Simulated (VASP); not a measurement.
# Te2Pt in VASP: single point with PBE+D4

Aim: the single point of Te2Pt with PBE+D4.

All numbers are computed with VASP 6.6.1; they aren't measurements. Logs are shortened: lines on timing, memory, paths and dates and some standing lists are left out, and cuts for length are marked.

### 1 The cell of the first run

The cell holds a slab with vacuum, 3 atoms: a = 3.992 Å, b = 3.992 Å, c = 21.660 Å, α = 90.00°, β = 90.00°, γ = 120.00°.

### 2 Single point, PBE+D4

Input file INCAR:

```
  ALGO = Normal
  DIPOL = 0.5 0.5 0.416
  EDIFF = 1E-6
  ENCUT = 400
  GGA = PE
  GGA_COMPAT = F
  IDIPOL = 3
  ISIF = 2
  ISMEAR = 0
  IVDW = 13
  LASPH = T
  LCHARG = T
  LDIPOL = T
  LELF = T
  LREAL = F
  LVACPOTAV = T
  LVHAR = T
  LWAVE = F
  NBANDS = 18
  NELM = 120
  NELMDL = -8
  PREC = Accurate
  SIGMA = 0.04
```

Input file KPOINTS:

```
k-points
0
Gamma
  12 12 1
```

Input file POSCAR:

```
Te2Pt
1.0
    3.9924172082      0.0000000000      0.0000000000
   -1.9962086041      3.4575347248      0.0000000000
    0.0000000000      0.0000000000     21.6600000000
Te Pt
2 1
Direct
    0.3333333333      0.6666666667      0.3514897638
    0.6666666667      0.3333333333      0.4800582129
    0.0000000000      0.0000000000      0.4158438581
```

Potentials or basis: VASP PAW PBE potentials, release 64 (Te, Pt).

Run with:

```
> cat potpaw_PBE.64/Te/POTCAR potpaw_PBE.64/Pt/POTCAR > POTCAR
> mpirun -np 1 vasp_std > vasp.out
```

OUTCAR:

```text
EDIFF = 1E-6
   ENCUT = 400
   GGA = PE
   ISIF = 2
   ISMEAR = 0
   IVDW = 13
   LASPH = T
   LREAL = F
   NELM = 120
   NELMDL = -8
   PREC = Accurate

 ion  position               nearest neighbor table
   1  0.333  0.667  0.351-   3 2.69   3 2.69   3 2.69   2 3.61   2 3.61   2 3.61
   2  0.667  0.333  0.480-   3 2.69   3 2.69   3 2.69   1 3.61   1 3.61   1 3.61
   3  0.000  0.000  0.416-   2 2.69   2 2.69   2 2.69   1 2.69   1 2.69   1 2.69

  LATTYP: Found a hexagonal cell.
 ALAT       =     3.9924172082
 C/A-ratio  =     5.4252847011

  Lattice vectors:

 A1 = (   3.9924172082,   0.0000000000,   0.0000000000)
 A2 = (  -1.9962086041,   3.4575347248,   0.0000000000)
 A3 = (   0.0000000000,   0.0000000000,  21.6600000000)

Analysis of symmetry for initial positions (statically):
=====================================================================
 Subroutine PRICEL returns:
 Original cell was already a primitive cell.

 Routine SETGRP: Setting up the symmetry group for a
 hexagonal supercell.

 Subroutine GETGRP returns: Found  6 space group operations
 (whereof  6 operations were pure point group operations)
 out of a pool of 24 trial point group operations.

The static configuration has the point symmetry C_3v.

Analysis of symmetry for dynamics (positions and initial velocities):
=====================================================================
 Subroutine PRICEL returns:
 Original cell was already a primitive cell.

 Routine SETGRP: Setting up the symmetry group for a
 hexagonal supercell.

 Subroutine GETGRP returns: Found  6 space group operations
 (whereof  6 operations were pure point group operations)
 out of a pool of 24 trial point group operations.

The dynamic configuration has the point symmetry C_3v.

 Subroutine INISYM returns: Found  6 space group operations
 (whereof  6 operations are pure point group operations),
 and found     1 'primitive' translations

----------------------------------------------------------------------------------------

                                     Primitive cell

  volume of cell :     298.9929

  direct lattice vectors                    reciprocal lattice vectors
     3.992417208  0.000000000  0.000000000     0.250474825  0.144611707  0.000000000
    -1.996208604  3.457534725  0.000000000     0.000000000  0.289223415  0.000000000
     0.000000000  0.000000000 21.660000000     0.000000000  0.000000000  0.046168052

  length of vectors
     3.992417208  3.992417208 21.660000000     0.289223415  0.289223415  0.046168052

  position of ions in fractional coordinates (direct lattice)
     0.333333333  0.666666667  0.351489764
     0.666666667  0.333333333  0.480058213
     0.000000000  0.000000000  0.415843858

  ion indices of the primitive-cell ions
   primitive index   ion index
                 1           1
                 2           2
                 3           3

----------------------------------------------------------------------------------------

 KPOINTS: k-points

Automatic generation of k-mesh.
 Grid dimensions read from file:
 generate k-points for:   12   12    1

 Generating k-lattice:

  Cartesian coordinates                     Fractional coordinates (reciprocal lattice)
     0.020872902  0.012050976  0.000000000     0.083333333  0.000000000  0.000000000
     0.000000000  0.024101951  0.000000000     0.000000000  0.083333333  0.000000000
     0.000000000  0.000000000  0.046168052     0.000000000  0.000000000  1.000000000

  Length of vectors
     0.024101951  0.024101951  0.046168052

  Shift w.r.t. Gamma in fractional coordinates (k-lattice)
     0.000000000  0.000000000  0.000000000

 Subroutine IBZKPT returns following result:
 ===========================================

 Found     19 irreducible k-points:

 Following reciprocal coordinates:
            Coordinates               Weight
  0.000000  0.000000  0.000000      1.000000
  0.083333 -0.000000  0.000000      6.000000
  0.166667  0.000000  0.000000      6.000000
  0.250000  0.000000  0.000000      6.000000
  0.333333  0.000000  0.000000      6.000000
  0.416667 -0.000000  0.000000      6.000000
[... 11 lines left out ...]
  0.333333  0.250000  0.000000     12.000000
  0.333333  0.333333  0.000000      2.000000
   k-points           NKPTS =     19   k-points in BZ     NKDIM =     19   number of bands    NBANDS=     18
   number of dos      NEDOS =    301   number of ions     NIONS =      3
   total plane-waves  NPLWV = 112896
   dimension x,y,z NGX =    28 NGY =   28 NGZ =  144
   dimension x,y,z NGXF=    56 NGYF=   56 NGZF=  288
   ions per type =               2   1
   NGX,Y,Z   is equivalent  to a cutoff of  11.66, 11.66, 11.05 a.u.
   NGXF,Y,Z  is equivalent  to a cutoff of  23.32, 23.32, 22.10 a.u.
 SYSTEM =  unknown system
   PREC   = accura    normal or accurate (medium, high low for compatibility)
   ISTART =      0    job   : 0-new  1-cont  2-samecut
   ICHARG =      2    charge: 1-file 2-atom 10-const
   ISPIN  =      1    spin polarized calculation?
   LNONCOLLINEAR =      F non collinear calculations
   LSORBIT =      F    spin-orbit coupling
   LASPH  =      T    aspherical Exc in radial PAW
   ENCUT  =  400.0 eV  29.40 Ry    5.42 a.u.   6.51  6.51 35.32*2*pi/ulx,y,z
   NELM   =    120;   NELMIN=  2; NELMDL= -8     # of ELM steps
   EDIFF  = 0.1E-05   stopping-criterion for ELM
   LREAL  =      F    real-space projection
   EDIFFG = 0.1E-04   stopping-criterion for IOM
   NSW    =      0    number of steps for IOM
   IBRION =     -1    ionic relax: 0-MD 1-quasi-New 2-CG
   NFREE  =      0    steps in history (QN), initial steepest desc. (CG)
   ISIF   =      2    stress and relaxation
   ISYM   =      2    0-nonsym 1-usesym 2-fastsym
   POTIM  = 0.5000    time-step for ionic-motion
   TEBEG  =    0.0;   TEEND  =   0.0 temperature during run
   PSTRESS=    0.0 pullay stress
   NELECT =      22.0000    total number of electrons
   NUPDOWN=      -1.0000    fix difference up-down
   EMIN   =  10.00;   EMAX   =-10.00  energy-range for DOS
   EFERMI =   0.00;   METHOD = LEGACY
   ISMEAR =     0;   SIGMA  =   0.04  broadening in eV -4-tet -1-fermi 0-gaus
   EFERMI_NEDOS =   21; number of points for ismear=-14 and -15
   IALGO  =     38    algorithm
   IMIX   =      4    mixing-type and parameters
     AMIX     =   0.40;   BMIX     =  1.00
     AMIX_MAG =   1.60;   BMIX_MAG =  1.00
  volume/ion in A,a.u.               =      99.66       672.57
  Fermi-wavevector in a.u.,A,eV,Ry     =   0.686007  1.296366  6.402984  0.470606
  Thomas-Fermi vector in A             =   1.766112
   LORBIT       =      0    0 simple, 1 ext, 2 COOP (PROOUT), +10 PAW based schemes
   GGA     = PE    functional components
   LHFCALC =     F    Hartree Fock is set to
   AEXX    =    0.0000 exact exchange contribution
   IVDW    =    13    specifies the selected vdW correction
   LEPSILON=     F    determine dielectric tensor
   LRPA    =     F    only Hartree local field effects (RPA)
 non-spin polarized calculation
 Gauss-broadening in eV      SIGMA  =   0.04
  energy-cutoff  :      400.00
  volume of cell :      298.99
 maximum number of plane-waves:      5507
 NGX is ok and might be reduce to    28
   NGX = 13   NGY = 13   NGZ = 71

 dipolmoment           0.000000      0.000000     -0.000255 electrons x Angstroem

 number of electron      22.0000001 magnetization

 dipolmoment           0.000000      0.000000      0.000094 electrons x Angstroem

 Free energy of the ion-electron system (eV)
  ---------------------------------------------------
  ext. energy  EPLUGINS =         0.00000000
  ---------------------------------------------------
  free energy    TOTEN  =       -13.48274818 eV

  energy without entropy =      -13.48274818  energy(sigma->0) =      -13.48274818

 E-fermi :  -1.3645     XC(G=0):  -3.2598

 val. band max:       -1.5456786345   @ k =   0.0000   0.0000   0.0000
 cond. band min:      -0.8086783131   @ k =   0.2500   0.2500   0.0000
 fundamental gap:      0.7370003214
 Fermi energy:        -1.3644549034

 k-point     1 :       0.0000    0.0000    0.0000
  band No.  band energies     occupation
      1     -14.4626      2.00000
      2     -12.4626      2.00000
      3      -6.6959      2.00000
      4      -6.6741      2.00000
      5      -6.6741      2.00000
      6      -4.9274      2.00000
[... 10 lines left out ...]
     17       3.2899      0.00000
     18       4.1328      0.00000

 k-point     2 :       0.0833   -0.0000    0.0000
  band No.  band energies     occupation
      1     -14.3867      2.00000
      2     -12.4595      2.00000
      3      -6.6959      2.00000
      4      -6.6368      2.00000
      5      -6.6298      2.00000
      6      -4.9916      2.00000
[... 10 lines left out ...]
     17       3.4193      0.00000
     18       4.0488      0.00000

 k-point     3 :       0.1667    0.0000    0.0000
  band No.  band energies     occupation
      1     -14.1661      2.00000
      2     -12.4538      2.00000
      3      -6.7329      2.00000
      4      -6.5368      2.00000
      5      -6.4449      2.00000
      6      -5.2343      2.00000
[... 10 lines left out ...]
     17       3.7672      0.00000
     18       4.2734      0.00000

 k-point     4 :       0.2500    0.0000    0.0000
  band No.  band energies     occupation
      1     -13.8243      2.00000
      2     -12.4546      2.00000
      3      -6.7587      2.00000
      4      -6.4132      2.00000
      5      -6.2310      2.00000
      6      -5.6768      2.00000
[... 270 lines left out ...]
      4      -6.5462      2.00000
      5      -6.1771      2.00000
      6      -5.4453      2.00000
[... 10 lines left out ...]
     17       5.6242      0.00000
     18       5.6555      0.00000

 k-point    18 :       0.3333    0.2500    0.0000
  band No.  band energies     occupation
      1     -12.6627      2.00000
      2     -12.5392      2.00000
      3      -7.3117      2.00000
      4      -6.5466      2.00000
      5      -6.2920      2.00000
      6      -5.3187      2.00000
[... 10 lines left out ...]
     17       5.5652      0.00000
     18       5.8955      0.00000

 k-point    19 :       0.3333    0.3333    0.0000
  band No.  band energies     occupation
      1     -12.5629      2.00000
      2     -12.5584      2.00000
      3      -7.2046      2.00000
      4      -6.5740      2.00000
      5      -6.5718      2.00000
      6      -5.2650      2.00000
[... 10 lines left out ...]
     17       5.6256      0.00000
     18       5.9005      0.00000

------------------------ aborting loop because EDIFF is reached ----------------------------------------

  DFT-D4 for vdW energy calculation

  Edisp (eV):   -1.18116

  FORCE on cell =-STRESS in cart. coord.  units (eV):
  Direction    XX          YY          ZZ          XY          YZ          ZX
  --------------------------------------------------------------------------------------
  -------------------------------------------------------------------------------------
  Total      -0.46683    -0.46683     0.01369    -0.00000     0.00000     0.00000
  in kB      -2.50154    -2.50154     0.07338    -0.00000     0.00000     0.00000
  external pressure =       -1.64 kB  Pullay stress =        0.00 kB

 VOLUME and BASIS-vectors are now :
 -----------------------------------------------------------------------------
  energy-cutoff  :      400.00
  volume of cell :      298.99
      direct lattice vectors                 reciprocal lattice vectors
     3.992417208  0.000000000  0.000000000     0.250474825  0.144611707  0.000000000
    -1.996208604  3.457534725  0.000000000     0.000000000  0.289223415  0.000000000
     0.000000000  0.000000000 21.660000000     0.000000000  0.000000000  0.046168052

 POSITION                                       TOTAL-FORCE (eV/Angst)
 -----------------------------------------------------------------------------------
     -0.00000      2.30502      7.61327         0.000000      0.000000      0.004511
      1.99621      1.15251     10.39806        -0.000000     -0.000000      0.014884
      0.00000      0.00000      9.00718        -0.000000      0.000000     -0.019394
 -----------------------------------------------------------------------------------
    total drift:                               -0.000000     -0.000000     -0.000025

  FREE ENERGIE OF THE ION-ELECTRON SYSTEM (eV)
  ---------------------------------------------------
  free  energy   TOTEN  =       -14.6639099145 eV

  energy  without entropy=      -14.6639099145  energy(sigma->0) =      -14.66390991

 vacuum level on the upper side and lower side of the slab         3.185         3.183
```

Wall time 2.7 min (1 thread of Intel Xeon 8481C, shared host); peak memory 0.35 GiB.

Results:

- Free energy: -14.6639 eV
- Largest force: 0.019 eV/Å
- Band gap on the k mesh: 0.74 eV (least direct gap 1.23 eV)
- Dispersion energy per atom: -0.394 eV

Forces in eV/Å, atoms in the order of the input:
```
Te   0.000  0.000  0.005
Te   0.000  0.000  0.015
Pt   0.000  0.000 -0.019
```

Caveat: spin-orbit coupling is left out, which moves the levels of the heavy elements.
